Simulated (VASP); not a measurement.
Set up this calculation in VASP 6.6.1, as the native input.

* Task: single point
* Functional: revPBE
* Dispersion: D4
* Potentials or basis: VASP PAW PBE potentials, release 64 (Zn, S)
* Cutoff: 500 eV
* k mesh: 8 × 8 × 4
* Occupations: gaussian, width 0.05 eV
* Spin: no spin polarisation
* Dipole correction: no
* Further INCAR settings: ALGO = Normal; EDIFF = 1e-06; NBANDS = 26

The structure of ZnS lies in POSCAR:

```
ZnS
1.0
    3.7954015904      0.0000000000      0.0000000000
   -1.8977007952      3.2869141948      0.0000000000
    0.0000000000      0.0000000000      6.2287999002
Zn S
2 2
Direct
    0.3333333333      0.6666666667      0.0054009070
    0.6666666667      0.3333333333      0.5054009070
    0.3333333333      0.6666666667      0.3795990930
    0.6666666667      0.3333333333      0.8795990930
```

These files were run (other wordings do the same):

INCAR

```
SYSTEM = ZnS
PREC = Accurate
ENCUT = 500
EDIFF = 1E-6
ISMEAR = 0
SIGMA = 0.05
LREAL = .False.
LASPH = .True.
NELM = 120
ALGO = Normal
ISIF = 2
LWAVE = .False.
LCHARG = .True.
GGA = RE
IVDW = 13
LELF = .True.
LVHAR = .True.
NBANDS = 26
GGA_COMPAT = .False.
```

KPOINTS

```
Automatic mesh
0
Gamma
  8 8 4
  0 0 0
```

Potentials or basis: VASP PAW PBE potentials, release 64 (Zn, S).

Command:

```console
$ cat potpaw_PBE.64/Zn/POTCAR potpaw_PBE.64/S/POTCAR > POTCAR
$ mpirun -np 1 vasp_std > vasp.out
```

Results of the run:

```
Pressure                   : -0.6 GPa
Largest force              : 0.010 eV/Å
Band gap on the k mesh     : 2.38 eV
Dispersion energy per atom : -0.565 eV
```

Caveat: the PAW data sets were made with another functional, which shifts forces and pressure a little.

Wall time 84 s on 1 thread of Intel Xeon 8259CL, with other jobs on the host, peak memory 0.21 GiB.
